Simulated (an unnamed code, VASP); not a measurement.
## Two plane-wave programs on H3Pt

```
Pt H
1.0
     3.36578    0.00000    0.00000
     0.00000    3.36578    0.00000
     0.00000    0.00000    3.36578
Pt H
1 3
Direct
  0.00000 0.00000 0.00000
  0.00000 0.50000 0.50000
  0.50000 0.00000 0.50000
  0.50000 0.50000 0.00000
```

Alike in both runs: task single point; functional PBE-based screened hybrid with 31.7 % exact exchange with a share of 0.317 of exact exchange and HFSCREEN = 0.168; k mesh 3 × 3 × 3; non-collinear spin, spin-orbit coupling.

```csv
,VASP,unnamed code
version,VASP 6.6.1,unnamed code
potentials or method,"VASP PAW PBE potentials, release 64 (Pt, H)",PAW plane waves
plane-wave cutoff (eV),400,420
occupations,"fermi-dirac, width 0.1 eV",fermi-dirac
valence electrons in the cell,13,21
```

VASP gave:

| Property | Result |
| --- | --- |
| pressure (GPa) | -36.0 |

Task: Which values does the unnamed code return?

Result: Pressure (GPa): -35.5.

VASP's potentials were made for PBE, not for PBE-based screened hybrid with 31.7 % exact exchange. Both programs put the cell under strong tension, so it lies far from rest at this level. VASP's potentials hold 13 valence electrons a cell and the unnamed code's 21, so a difference there can come from the potentials and not from the codes. The unnamed code's warnings: filled band counts differ across k points, stress exchange threshold loose, stress scf threshold loose.

The k mesh is coarse, so the values compare programs but aren't converged.
